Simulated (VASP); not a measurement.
SiMo3, 12 atoms in the cell. The cell holds a disordered packing, 12 atoms: a = 5.138 Å, b = 6.763 Å, c = 5.554 Å, α = 81.79°, β = 102.78°, γ = 105.31°. 

| Item | Value |
| --- | --- |
| Program | VASP 6.6.1 |
| Task | single point |
| Functional | PBE |
| Potentials or basis | VASP PAW PBE potentials, release 64 (Si, Mo_sv) |
| Cutoff | 520 eV |
| k mesh | 2 × 2 × 2, shifted |
| Occupations | gaussian, width 0.1 eV |
| Spin | no spin polarisation |
| Dipole correction | no |
| Further INCAR settings | ALGO = Normal; EDIFF = 1e-06; NBANDS = 81; ISYM = 0 |

Potentials or basis: VASP PAW PBE potentials, release 64 (Si, Mo_sv).

Command:

```console
$ cat potpaw_PBE.64/Si/POTCAR potpaw_PBE.64/Mo_sv/POTCAR > POTCAR
$ mpirun -np 1 vasp_std > vasp.out
```

Hardware: 1 thread of AMD EPYC 9R45 96-Core Processor (Zen 5), with other jobs on the host.

Task: How long does it take, and how much memory?

Result: It took 65 s on 1 thread of AMD EPYC 9R45 96-Core Processor (Zen 5), with other jobs on the host, peak memory 0.22 GiB. Counts: scf iterations 18, k points 4.
